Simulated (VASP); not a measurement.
## NaF: G0W0 quasiparticle levels with PBE

Crystal: NaF.

```
Na F
1.0
     2.79349    0.00000    0.00000
     0.00000    2.79349    0.00000
     0.00000    0.00000    2.79349
Na F
1 1
Direct
  0.00000 0.00000 0.00000
  0.50000 0.50000 0.50000
```

```
Program                         : VASP 6.6.1
Task                            : G0W0 quasiparticle levels
Functional                      : PBE
Potentials or basis             : VASP PAW PBE potentials, release 64 (Na_sv_GW, F_GW)
Cutoff                          : 500 eV
k mesh                          : 8 × 8 × 8
Occupations                     : gaussian, width 0.01 eV
Spin                            : no spin polarisation
Dipole correction               : no
GW scheme                       : G0W0
GW iterations                   : 1
Cutoff of the response function : 150
Frequency points                : 48
Empty bands                     : 30
Further INCAR settings          : ALGO = EVGW0; EDIFF = 1e-08; NBANDS = 38
```

```json
{
  "Quasiparticle gap": "10.29 eV",
  "Least direct quasiparticle gap": "10.68 eV",
  "Band gap of the starting levels on the mesh": "6.14 eV",
  "Least direct gap of the starting levels on the mesh": "6.47 eV"
}
```

It took 8.7 min on 1 thread of Intel(R) Xeon(R) Platinum 8124M CPU @ 3.00GHz (Skylake/Cascade Lake), on a shared host, peak memory 0.56 GiB.

Caveat: bands, screening cutoff and mesh are small and nothing is extrapolated, so the quasiparticle values aren't converged.
